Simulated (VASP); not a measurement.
Set up this calculation in VASP 6.6.1, as the native input.

| Quantity | Value |
| --- | --- |
| Task | single point |
| Functional | PBEsol |
| Potentials or basis | VASP PAW PBE potentials, release 64 (Sr_sv) |
| Cutoff | 500 eV |
| k mesh | 5 × 5 × 3 |
| Occupations | methfessel-paxton, width 0.1 eV |
| Spin | no spin polarisation |
| Dipole correction | no |
| Further INCAR settings | ALGO = Normal; EDIFF = 1e-06; NBANDS = 11 |

The structure of Sr lies in POSCAR:

```
Sr
1.0
    4.5000000000      0.0000000000      0.0000000000
   -2.2500000000      3.8971143200      0.0000000000
    0.0000000000      0.0000000000      7.7160000000
Sr
1
Direct
    0.0000000000      0.0000000000      0.0000000000
```

This isn't the form of Sr at room conditions, which is fcc.

The input as run:

INCAR

```
SYSTEM = Sr
ALGO = Normal ; EDIFF = 1E-6
ENCUT = 500 ; GGA = PS
GGA_COMPAT = .False. ; ISIF = 2
ISMEAR = 1 ; LASPH = .True.
LCHARG = .False. ; LREAL = .False.
LWAVE = .False. ; NBANDS = 11
NELM = 120 ; PREC = Accurate
SIGMA = 0.1
```

KPOINTS

```
k-points
0
Gamma
  5 5 3
  0 0 0
```

Potentials or basis: VASP PAW PBE potentials, release 64 (Sr_sv).

Command:

```sh
$ cat potpaw_PBE.64/Sr_sv/POTCAR > POTCAR
$ mpirun -np 1 vasp_std > vasp.out
```

It gave:

```yaml
Pressure: -0.7 GPa
Band_gap_on_the_k_mesh: zero (bands 5 and 6 overlap by 0.12 eV)
```

Caveat: the PAW data sets were made with another functional, which shifts forces and pressure a little.

Wall time 12 s on 1 thread of Intel Xeon 8481C (shared host), peak memory 0.24 GiB.
